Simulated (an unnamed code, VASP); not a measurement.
Ca3Ge: VASP beside the unnamed code

```
CELL_PARAMETERS angstrom
4.64260 0.00000 0.00000
0.00000 4.64260 0.00000
0.00000 0.00000 4.64260
ATOMIC_POSITIONS crystal
Ca 0.00000 0.50000 0.50000
Ca 0.50000 0.00000 0.50000
Ca 0.50000 0.50000 0.00000
Ge 0.00000 0.00000 0.00000
```

Alike in both runs: task relaxation of cell and atoms; functional PBE; k mesh 4 × 4 × 4; occupations gaussian, width 0.1 eV; no spin polarisation.

```csv
,VASP,unnamed code
version,VASP 6.6.1,unnamed code
potentials or method,"VASP PAW PBE potentials, release 64 (Ca_sv, Ge_d), cutoff 600 eV","scalar-relativistic, plane waves, PAW"
valence electrons in the cell,44,44
```

The unnamed code gave:

* gap on the k mesh at the Fermi level, each at its own relaxed structure (eV): none
* relaxed volume (Å³/atom): 28.74
* relaxed length of the cell vector where the two differ most in proportion (Å): 4.863

Task: Estimate VASP's values.

Result: gap on the k mesh at the Fermi level, each at its own relaxed structure (eV): none; relaxed volume (Å³/atom): 28.97; relaxed length of the cell vector where the two differ most in proportion (Å): 4.875.

A gap of «none» marks a metal or a gap that the smearing closes.

Noted on VASP's run: the volume moved by over 15 %.

Time and hardware:

|  | VASP | unnamed code |
| --- | --- | --- |
| wall time | not given | 6.1 s |
| run on | 1 core | 1 thread |
| processor | Intel Xeon Platinum 8488C (Sapphire Rapids) | Arm Neoverse V2 |
| launch command | `mpirun -np 1 vasp_std > vasp.out` | `dft run input.yaml --threads 1 --pin off --max-ram 2560MiB --backend cpu --events-out ev --progress --plain --runs-dir out` |

Each time is that of a single run on a host shared with other jobs, which can slow it. The unnamed code's time covers its whole relaxation, of 3 steps. The unnamed code was a development build. These times show the scale of the cost.
